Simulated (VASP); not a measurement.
# CoSi (P2_13) in VASP: further runs, part 2 of 2

VASP 6.6.1.

### 3 Single point, r2SCAN (9.89 Å³/atom)

This run uses another cell than the first one, of 9.89 Å³/atom.

File POSCAR:

```
CoSi
1.0
    4.2935827318      0.0000000000      0.0000000000
    0.0000000000      4.2935827318      0.0000000000
    0.0000000000      0.0000000000      4.2935827318
Co Si
4 4
Direct
    0.1472987421      0.1472987421      0.1472987421
    0.3527012579      0.8527012579      0.6472987421
    0.6472987421      0.3527012579      0.8527012579
    0.8527012579      0.6472987421      0.3527012579
    0.8442682300      0.8442682300      0.8442682300
    0.6557317700      0.1557317700      0.3442682300
    0.3442682300      0.6557317700      0.1557317700
    0.1557317700      0.3442682300      0.6557317700
```

File INCAR.step1:

```
SYSTEM = CoSi
PREC = Accurate
ENCUT = 520
ISMEAR = 0
SIGMA = 0.1
LREAL = .FALSE.
LASPH = .TRUE.
NELM = 60
NBANDS = 36
GGA = PE
ALGO = Normal
EDIFF = 1E-4
LWAVE = .TRUE.
LCHARG = .FALSE.
```

File INCAR.step2:

```
SYSTEM = CoSi
PREC = Accurate
ENCUT = 520
EDIFF = 1E-7
ISMEAR = 0
SIGMA = 0.1
LREAL = .FALSE.
LASPH = .TRUE.
NELM = 60
ALGO = Normal
ISIF = 2
LWAVE = .FALSE.
LCHARG = .FALSE.
METAGGA = R2SCAN
LMIXTAU = .TRUE.
NBANDS = 36
ISTART = 1
```

File KPOINTS:

```
regular mesh
0
G
  8 8 8
  0 0 0
```

Potentials or basis: VASP PAW PBE potentials, release 64 (Co, Si).

Started as:

```sh
> cat potpaw_PBE.64/Co/POTCAR potpaw_PBE.64/Si/POTCAR > POTCAR
> cp INCAR.step1 INCAR
> mpirun -np 1 vasp_std > vasp.out
> cp INCAR.step2 INCAR
> mpirun -np 1 vasp_std > vasp.out
```

OUTCAR:

```text
SYSTEM = CoSi
   PREC = Accurate
   ENCUT = 520
   EDIFF = 1E-7
   ISMEAR = 0
   LREAL = .FALSE.
   LASPH = .TRUE.
   NELM = 60
   ISIF = 2
   METAGGA = R2SCAN
   ISTART = 1

 ion  position               nearest neighbor table
   1  0.147  0.147  0.147-   5 2.25   6 2.27   7 2.27   8 2.27   7 2.34   8 2.34   6 2.34   3 2.64
                             4 2.64   2 2.64   2 2.64   4 2.64   3 2.64
   2  0.353  0.853  0.647-   6 2.25   5 2.27   7 2.27   8 2.27   7 2.34   8 2.34   5 2.34   1 2.64
                             1 2.64   3 2.64   3 2.64   4 2.64   4 2.64
   3  0.647  0.353  0.853-   7 2.25   6 2.27   5 2.27   8 2.27   8 2.34   6 2.34   5 2.34   1 2.64
                             4 2.64   2 2.64   2 2.64   4 2.64   1 2.64
   4  0.853  0.647  0.353-   8 2.25   6 2.27   7 2.27   5 2.27   6 2.34   5 2.34   7 2.34   1 2.64
                             3 2.64   2 2.64   1 2.64   2 2.64   3 2.64
   5  0.844  0.844  0.844-   1 2.25   2 2.27   3 2.27   4 2.27   3 2.34   4 2.34   2 2.34   6 2.66
                             7 2.66   8 2.66   6 2.66   8 2.66   7 2.66
   6  0.656  0.156  0.344-   2 2.25   1 2.27   3 2.27   4 2.27   3 2.34   4 2.34   1 2.34   8 2.66
                             5 2.66   5 2.66   7 2.66   7 2.66   8 2.66
   7  0.344  0.656  0.156-   3 2.25   2 2.27   1 2.27   4 2.27   4 2.34   2 2.34   1 2.34   8 2.66
                             5 2.66   8 2.66   6 2.66   6 2.66   5 2.66
   8  0.156  0.344  0.656-   4 2.25   2 2.27   3 2.27   1 2.27   2 2.34   1 2.34   3 2.34   7 2.66
                             5 2.66   7 2.66   5 2.66   6 2.66   6 2.66

  LATTYP: Found a simple cubic cell.
 ALAT       =     4.2935827318

  Lattice vectors:

 A1 = (   4.2935827318,   0.0000000000,   0.0000000000)
 A2 = (   0.0000000000,   4.2935827318,   0.0000000000)
 A3 = (   0.0000000000,   0.0000000000,   4.2935827318)

Analysis of symmetry for initial positions (statically):
=====================================================================
 Subroutine PRICEL returns:
 Original cell was already a primitive cell.

 Routine SETGRP: Setting up the symmetry group for a
 simple cubic supercell.

 Subroutine GETGRP returns: Found 12 space group operations
 (whereof  3 operations were pure point group operations)
 out of a pool of 48 trial point group operations.

The static configuration has the point symmetry C_3 .
[... 157 lines left out ...]
   LRPA    =     F    only Hartree local field effects (RPA)
 non-spin polarized calculation
 Gauss-broadening in eV      SIGMA  =   0.10
  energy-cutoff  :      520.00
  volume of cell :       79.15
 maximum number of plane-waves:      2176
   NGX = 15   NGY = 15   NGZ = 15

 number of electron      52.0000037 magnetization

 Free energy of the ion-electron system (eV)
  ---------------------------------------------------
  ext. energy  EPLUGINS =         0.00000000
  ---------------------------------------------------
  free energy    TOTEN  =       -91.69864342 eV

  energy without entropy =      -91.69365669  energy(sigma->0) =      -91.69615006

 E-fermi :  13.5531     XC(G=0): -14.4476

 val. band max:       13.5313287554   @ k =   0.0000   0.0000   0.0000
 cond. band min:      13.5613640108   @ k =   0.5000   0.5000   0.3750
 fundamental gap:      0.0300352554
 Fermi energy:        13.5531192091

 k-point     1 :       0.0000    0.0000    0.0000
  band No.  band energies     occupation
      1      -1.7337      2.00000
      2       4.4320      2.00000
      3       4.4320      2.00000
      4       4.4320      2.00000
      5       7.2332      2.00000
      6       7.2332      2.00000
[... 925 lines left out ...]
     35      19.0310      0.00000
     36      20.1188      0.00000

 [... further k-points ...]

------------------------ aborting loop because EDIFF is reached ----------------------------------------

  FORCE on cell =-STRESS in cart. coord.  units (eV):
  Direction    XX          YY          ZZ          XY          YZ          ZX
  --------------------------------------------------------------------------------------
  -------------------------------------------------------------------------------------
  Total        8.7927014      8.7927014      8.7927014      0.0000000      0.0000000      0.0000000
  in kB      177.9809015    177.9809015    177.9809015      0.0000000      0.0000000      0.0000000
  external PRESSURE =     177.9809015 kB  Pullay stress =       0.0000000 kB

 VOLUME and BASIS-vectors are now :
 -----------------------------------------------------------------------------
  energy-cutoff  :      520.00
  volume of cell :       79.15
      direct lattice vectors                 reciprocal lattice vectors
     4.293582732  0.000000000  0.000000000     0.232905725  0.000000000  0.000000000
     0.000000000  4.293582732  0.000000000     0.000000000  0.232905725  0.000000000
     0.000000000  0.000000000  4.293582732     0.000000000  0.000000000  0.232905725

 POSITION                                       TOTAL-FORCE (eV/Angst)
 -----------------------------------------------------------------------------------
      0.63244      0.63244      0.63244         0.001437      0.001437      0.001437
      1.51435      3.66114      2.77923        -0.001437     -0.001437      0.001437
      2.77923      1.51435      3.66114         0.001437     -0.001437     -0.001437
      3.66114      2.77923      1.51435        -0.001437      0.001437     -0.001437
      3.62494      3.62494      3.62494         0.004730      0.004730      0.004730
      2.81544      0.66865      1.47814        -0.004730     -0.004730      0.004730
      1.47814      2.81544      0.66865         0.004730     -0.004730     -0.004730
      0.66865      1.47814      2.81544        -0.004730      0.004730     -0.004730
 -----------------------------------------------------------------------------------
    total drift:                                0.000000      0.000000      0.000000

  FREE ENERGIE OF THE ION-ELECTRON SYSTEM (eV)
  ---------------------------------------------------
  free  energy   TOTEN  =       -91.6986434243 eV

  energy  without entropy=      -91.6936566874  energy(sigma->0) =      -91.69615006
```

OSZICAR.step1:

```text
N       E                     dE             d eps       ncg     rms          rms(c)
DAV:   1     0.366355518474E+03    0.36636E+03   -0.22127E+04  3240   0.170E+03
DAV:   2    -0.291286609189E+02   -0.39548E+03   -0.37704E+03  3240   0.369E+02
DAV:   3    -0.588973347185E+02   -0.29769E+02   -0.28473E+02  3540   0.123E+02
DAV:   4    -0.600672319684E+02   -0.11699E+01   -0.11586E+01  4168   0.225E+01
DAV:   5    -0.601037347855E+02   -0.36503E-01   -0.36471E-01  4216   0.380E+00    0.309E+01
DAV:   6    -0.637966926568E+02   -0.36930E+01   -0.99093E+01  4232   0.129E+02    0.238E+01
DAV:   7    -0.542461571551E+02    0.95505E+01   -0.42952E+01  3716   0.942E+01    0.879E+00
DAV:   8    -0.542774930200E+02   -0.31336E-01   -0.33157E+00  3636   0.106E+01    0.293E+00
DAV:   9    -0.541843671711E+02    0.93126E-01   -0.21952E-01  4692   0.572E+00    0.978E-01
DAV:  10    -0.541807123426E+02    0.36548E-02   -0.19196E-02  4308   0.947E-01    0.334E-01
DAV:  11    -0.541796288706E+02    0.10835E-02   -0.19355E-03  4932   0.504E-01    0.102E-01
DAV:  12    -0.541795819184E+02    0.46952E-04   -0.25678E-04  2896   0.186E-01
   1 F= -.54179582E+02 E0= -.54176825E+02  d E =-.551451E-02
```

Wall time 7.2 min (1 thread of Intel Xeon 8259CL, shared host); peak memory 0.25 GiB.

What came out:

```yaml
Free_energy: -91.6986 eV
Pressure: 17.8 GPa
Largest_force: 0.008 eV/Å
Band_gap_on_the_k_mesh: zero (bands 26 and 27 overlap by 0.23 eV)
```

Forces on the atoms (eV/Å):
```
Co   0.001  0.001  0.001
Co  -0.001 -0.001  0.001
Co   0.001 -0.001 -0.001
Co  -0.001  0.001 -0.001
Si   0.005  0.005  0.005
Si  -0.005 -0.005  0.005
Si   0.005 -0.005 -0.005
Si  -0.005  0.005 -0.005
```

Caveat: the cell stands under pressure; the PAW data sets were made with another functional, which shifts forces and pressure a little; the run has no spin polarisation. Spin polarisation is off, so any magnetic state and its effect on volume and gap are missing.

The gap in the log of VASP goes by the Fermi energy; the results here count the filled bands.